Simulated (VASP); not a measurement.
# Mn (I4/mmm) in VASP: single point with PBE

Aim: the single point of Mn with PBE.

Program: VASP 6.6.1. These are calculated values, not measurements. Logs are shortened: lines on timing, memory, paths and dates and some standing lists are left out, and cuts for length are marked.

### Step 1. The cell of the first run

The structure is tetragonal, space group I4/mmm (No. 139). The conventional cell has a = 2.673 Å, b = 2.673 Å, c = 6.879 Å, α = 90.00°, β = 90.00°, γ = 90.00°. Mn (site symmetry 4mm) has 9 Mn at 2.13 to 2.67 Å within 2.8 Å.

### Step 2. Single point, PBE

Input file INCAR:

```
PREC     = Accurate       # precision mode
ENCUT    = 680            # plane-wave cutoff, eV
EDIFF    = 1E-6           # SCF threshold, eV
ISMEAR   = 0              # smearing method
SIGMA    = 0.1            # smearing width, eV
LREAL    = F              # projectors in reciprocal space
LASPH    = T              # aspherical terms in the spheres
NELM     = 120            # most SCF steps
ALGO     = Normal         # electronic algorithm
ISIF     = 2              # what is computed and relaxed
LWAVE    = F              # write WAVECAR
LCHARG   = F              # write CHGCAR
GGA      = PE             # functional
NBANDS   = 22             # bands
GGA_COMPAT= F
```

Input file KPOINTS:

```
regular mesh
0
Gamma
  28 28 28
```

Input file POSCAR:

```
Mn
1.0
   -1.3365669000      1.3365669000      3.4392697630
    1.3365669000     -1.3365669000      3.4392697630
    1.3365669000      1.3365669000     -3.4392697630
Mn
2
Direct
    0.1546369707      0.1546369707      0.0000000000
    0.8453630293      0.8453630293      0.0000000000
```

Potentials or basis: VASP PAW PBE potentials, release 64 (Mn_sv).

On the command line:

```sh
$ cat potpaw_PBE.64/Mn_sv/POTCAR > POTCAR
$ mpirun -np 1 vasp_std > vasp.out
```

OUTCAR:

```text
PREC = Accurate
   ENCUT = 680
   EDIFF = 1E-6
   ISMEAR = 0
   LREAL = F
   LASPH = T
   NELM = 120
   ISIF = 2
   GGA = PE

 ion  position               nearest neighbor table
   1  0.155  0.155  0.000-   2 2.13   2 2.30   2 2.30   2 2.30   2 2.30
   2  0.845  0.845  0.000-   1 2.13   1 2.30   1 2.30   1 2.30   1 2.30

  LATTYP: Found a body centered tetragonal cell.
 ALAT       =     2.6731338000
 C/A-ratio  =     2.5732118332

  Lattice vectors:

 A1 = (  -1.3365669000,   1.3365669000,   3.4392697630)
 A2 = (   1.3365669000,  -1.3365669000,   3.4392697630)
 A3 = (   1.3365669000,   1.3365669000,  -3.4392697630)

Analysis of symmetry for initial positions (statically):
=====================================================================
 Subroutine PRICEL returns:
 Original cell was already a primitive cell.

 Routine SETGRP: Setting up the symmetry group for a
 body centered tetragonal supercell.

 Subroutine GETGRP returns: Found 16 space group operations
 (whereof 16 operations were pure point group operations)
 out of a pool of 16 trial point group operations.

The static configuration has the point symmetry D_4h.

Analysis of symmetry for dynamics (positions and initial velocities):
=====================================================================
 Subroutine PRICEL returns:
 Original cell was already a primitive cell.

 Routine SETGRP: Setting up the symmetry group for a
 body centered tetragonal supercell.

 Subroutine GETGRP returns: Found 16 space group operations
 (whereof 16 operations were pure point group operations)
 out of a pool of 16 trial point group operations.

The dynamic configuration has the point symmetry D_4h.

 Subroutine INISYM returns: Found 16 space group operations
 (whereof 16 operations are pure point group operations),
 and found     1 'primitive' translations

----------------------------------------------------------------------------------------

                                     Primitive cell

  volume of cell :      24.5758

  direct lattice vectors                    reciprocal lattice vectors
    -1.336566900  1.336566900  3.439269763     0.000000000  0.374092760  0.145379698
     1.336566900 -1.336566900  3.439269763     0.374092760  0.000000000  0.145379698
[... 79 lines left out ...]
   ISPIN  =      1    spin polarized calculation?
   LNONCOLLINEAR =      F non collinear calculations
   LSORBIT =      F    spin-orbit coupling
   LASPH  =      T    aspherical Exc in radial PAW
   ENCUT  =  680.0 eV  49.98 Ry    7.07 a.u.   8.34  8.34  8.34*2*pi/ulx,y,z
   NELM   =    120;   NELMIN=  2; NELMDL= -5     # of ELM steps
   EDIFF  = 0.1E-05   stopping-criterion for ELM
   LREAL  =      F    real-space projection
   EDIFFG = 0.1E-04   stopping-criterion for IOM
   NSW    =      0    number of steps for IOM
   IBRION =     -1    ionic relax: 0-MD 1-quasi-New 2-CG
   NFREE  =      0    steps in history (QN), initial steepest desc. (CG)
   ISIF   =      2    stress and relaxation
   ISYM   =      2    0-nonsym 1-usesym 2-fastsym
   POTIM  = 0.5000    time-step for ionic-motion
   TEBEG  =    0.0;   TEEND  =   0.0 temperature during run
   PSTRESS=    0.0 pullay stress
   NELECT =      30.0000    total number of electrons
   NUPDOWN=      -1.0000    fix difference up-down
   EMIN   =  10.00;   EMAX   =-10.00  energy-range for DOS
   EFERMI =   0.00;   METHOD = LEGACY
   ISMEAR =     0;   SIGMA  =   0.10  broadening in eV -4-tet -1-fermi 0-gaus
   EFERMI_NEDOS =   21; number of points for ismear=-14 and -15
   IALGO  =     38    algorithm
   IMIX   =      4    mixing-type and parameters
     AMIX     =   0.40;   BMIX     =  1.00
     AMIX_MAG =   1.60;   BMIX_MAG =  1.00
  volume/ion in A,a.u.               =      12.29        82.92
  Fermi-wavevector in a.u.,A,eV,Ry     =   1.749629  3.306320 41.650190  3.061203
  Thomas-Fermi vector in A             =   2.820505
   LORBIT       =      0    0 simple, 1 ext, 2 COOP (PROOUT), +10 PAW based schemes
   GGA     = PE    functional components
   LHFCALC =     F    Hartree Fock is set to
   AEXX    =    0.0000 exact exchange contribution
   IVDW    =     0    specifies the selected vdW correction
   LEPSILON=     F    determine dielectric tensor
   LRPA    =     F    only Hartree local field effects (RPA)
 non-spin polarized calculation
 Gauss-broadening in eV      SIGMA  =   0.10
  energy-cutoff  :      680.00
  volume of cell :       24.58
 maximum number of plane-waves:      1009
 NGX is ok and might be reduce to    36

 number of electron      30.0000004 magnetization

 Free energy of the ion-electron system (eV)
  ---------------------------------------------------
  ext. energy  EPLUGINS =         0.00000000
  ---------------------------------------------------
  free energy    TOTEN  =       -17.03361863 eV

  energy without entropy =      -17.01800784  energy(sigma->0) =      -17.02581323

 E-fermi :  11.7041     XC(G=0): -13.1431

 val. band max:       11.7039923598   @ k =  -0.3214   0.3214   0.1071
 cond. band min:      11.7043525304   @ k =  -0.2143   0.4643   0.0714
 fundamental gap:      0.0003601705
 Fermi energy:        11.7041079569

 k-point     1 :       0.0000    0.0000    0.0000
  band No.  band energies     occupation
      1     -67.5694      2.00000
      2     -67.1922      2.00000
      3     -36.7386      2.00000
      4     -36.2050      2.00000
      5     -36.2050      2.00000
      6     -35.8825      2.00000
[... 589 lines left out ...]
     21      19.1182      0.00000
     22      24.5848      0.00000

 [... further k-points ...]

------------------------ aborting loop because EDIFF is reached ----------------------------------------

  FORCE on cell =-STRESS in cart. coord.  units (eV):
  Direction    XX          YY          ZZ          XY          YZ          ZX
  --------------------------------------------------------------------------------------
  -------------------------------------------------------------------------------------
  Total       -0.1676489     -0.1676489     -0.1520565      0.0000000      0.0000000      0.0000000
  in kB      -10.9295862    -10.9295862     -9.9130635      0.0000000      0.0000000      0.0000000
  external PRESSURE =     -10.5907453 kB  Pullay stress =       0.0000000 kB

 VOLUME and BASIS-vectors are now :
 -----------------------------------------------------------------------------
  energy-cutoff  :      680.00
  volume of cell :       24.58
      direct lattice vectors                 reciprocal lattice vectors
    -1.336566900  1.336566900  3.439269763     0.000000000  0.374092760  0.145379698
     1.336566900 -1.336566900  3.439269763     0.374092760  0.000000000  0.145379698
     1.336566900  1.336566900 -3.439269763     0.374092760  0.374092760  0.000000000

 POSITION                                       TOTAL-FORCE (eV/Angst)
 -----------------------------------------------------------------------------------
      0.00000      0.00000      1.06368         0.000000      0.000000      0.019472
      0.00000      0.00000      5.81486        -0.000000     -0.000000     -0.019472
 -----------------------------------------------------------------------------------
    total drift:                               -0.000000     -0.000000      0.000000

  FREE ENERGIE OF THE ION-ELECTRON SYSTEM (eV)
  ---------------------------------------------------
  free  energy   TOTEN  =       -17.0336186262 eV

  energy  without entropy=      -17.0180078371  energy(sigma->0) =      -17.02581323
```

OSZICAR:

```text
N       E                     dE             d eps       ncg     rms          rms(c)
DAV:   1     0.668754769592E+03    0.66875E+03   -0.19923E+04 74286   0.440E+03
DAV:   2     0.428506844026E+02   -0.62590E+03   -0.60803E+03 72710   0.865E+02
DAV:   3    -0.120923310787E+02   -0.54943E+02   -0.52332E+02 93786   0.310E+02
DAV:   4    -0.186941329005E+02   -0.66018E+01   -0.64072E+01133310   0.833E+01
DAV:   5    -0.192315346158E+02   -0.53740E+00   -0.53709E+00107774   0.202E+01    0.155E+01
DAV:   6    -0.171961064104E+02    0.20354E+01   -0.15724E+01114032   0.786E+01    0.549E+00
DAV:   7    -0.170137759375E+02    0.18233E+00   -0.12499E+00112932   0.235E+01    0.260E+00
DAV:   8    -0.170284488468E+02   -0.14673E-01   -0.56454E-02130518   0.273E+00    0.129E+00
DAV:   9    -0.170339223045E+02   -0.54735E-02   -0.12473E-02131290   0.163E+00    0.203E-01
DAV:  10    -0.170336637403E+02    0.25856E-03   -0.77771E-04121132   0.525E-01    0.485E-02
DAV:  11    -0.170336275557E+02    0.36185E-04   -0.86019E-05107326   0.178E-01    0.203E-02
DAV:  12    -0.170336181287E+02    0.94271E-05   -0.10530E-05102284   0.600E-02    0.388E-03
DAV:  13    -0.170336186262E+02   -0.49756E-06   -0.11794E-06 53728   0.313E-02
   1 F= -.17033619E+02 E0= -.17025813E+02  d E =-.156108E-01
```

stdout:

```text
POSCAR found type information on POSCAR Mn
 POSCAR found :  1 types and       2 ions
 scaLAPACK will be used
 LDA part: xc-table for (Slater+PW92), standard interpolation
 POSCAR, INCAR and KPOINTS ok, starting setup
 FFT: planning ... GRIDC
 FFT: planning ... GRID_SOFT
 FFT: planning ... GRID
 WAVECAR not read
 entering main loop
```

Wall time 13 min (1 thread of Intel Xeon 6975P-C (Granite Rapids), shared host); peak memory 1.1 GiB.

What came out:

| Item | Value |
| --- | --- |
| Free energy | -17.0336 eV |
| Pressure | -1.1 GPa |
| Largest force | 0.019 eV/Å |
| Band gap on the k mesh | zero (bands 15 and 16 overlap by 1.78 eV) |

Forces on the atoms (eV/Å):
```
Mn   0.000  0.000  0.019
Mn   0.000  0.000 -0.019
```

Caveat: the run has no spin polarisation.
